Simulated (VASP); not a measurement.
A run of VASP 6.6.1 is set up as follows.

File INCAR:

```
PREC = Accurate ; ENCUT = 400
EDIFF = 1E-6 ; ISMEAR = 0
SIGMA = 0.02 ; LREAL = False
LASPH = True ; NELM = 120
ALGO = Normal ; ISIF = 2
LWAVE = False ; LCHARG = False
LDIPOL = True ; IDIPOL = 3
DIPOL = 0.5 0.5 0.499 ; GGA = PE
IVDW = 12 ; NBANDS = 52
GGA_COMPAT = False ; NELMDL = -8
```

File KPOINTS:

```
regular mesh
0
Gamma
  12 12 1
```

File POSCAR:

```
BiTeBr
1.0
    4.2660000000      0.0000000000      0.0000000000
   -2.1330000000      3.6944643725      0.0000000000
    0.0000000000      0.0000000000     32.5740000000
Te Bi Br
3 3 3
Direct
    0.3333333333      0.6666666667      0.2425757164
    0.3333333333      0.6666666667      0.4441933256
    0.3333333333      0.6666666667      0.6457021086
    0.0000000000      0.0000000000      0.2969434251
    0.0000000000      0.0000000000      0.4984443432
    0.0000000000      0.0000000000      0.7000811763
    0.6666666667      0.3333333333      0.3532937406
    0.6666666667      0.3333333333      0.5548176272
    0.6666666667      0.3333333333      0.7565806975
```

Potentials or basis: VASP PAW PBE potentials, release 64 (Te, Bi_d, Br).

Run with:

```console
$ cat potpaw_PBE.64/Te/POTCAR potpaw_PBE.64/Bi_d/POTCAR potpaw_PBE.64/Br/POTCAR > POTCAR
$ mpirun -np 1 vasp_std > vasp.out
```

Estimate the dispersion energy per atom.

-0.317 eV.

What does it give for the band gap on the k mesh?

0.31 eV (least direct gap 0.51 eV).

What does it give for the largest force?

0.014 eV/Å.

Forces on the atoms (eV/Å):
```
Te   0.000  0.000 -0.014
Te   0.000  0.000 -0.014
Te   0.000  0.000 -0.014
Bi   0.000  0.000  0.012
Bi   0.000  0.000  0.012
Bi   0.000  0.000  0.013
Br   0.000  0.000  0.001
Br   0.000  0.000  0.001
Br   0.000  0.000  0.002
```

Caveat: spin-orbit coupling is left out, which moves the levels of the heavy elements.

The PBE+D3(BJ) single point behind this (9 atoms in its input) needed 6 min of wall time on one MPI rank of AMD EPYC 9R45 (Zen 5). The host was shared, so the time is rough.
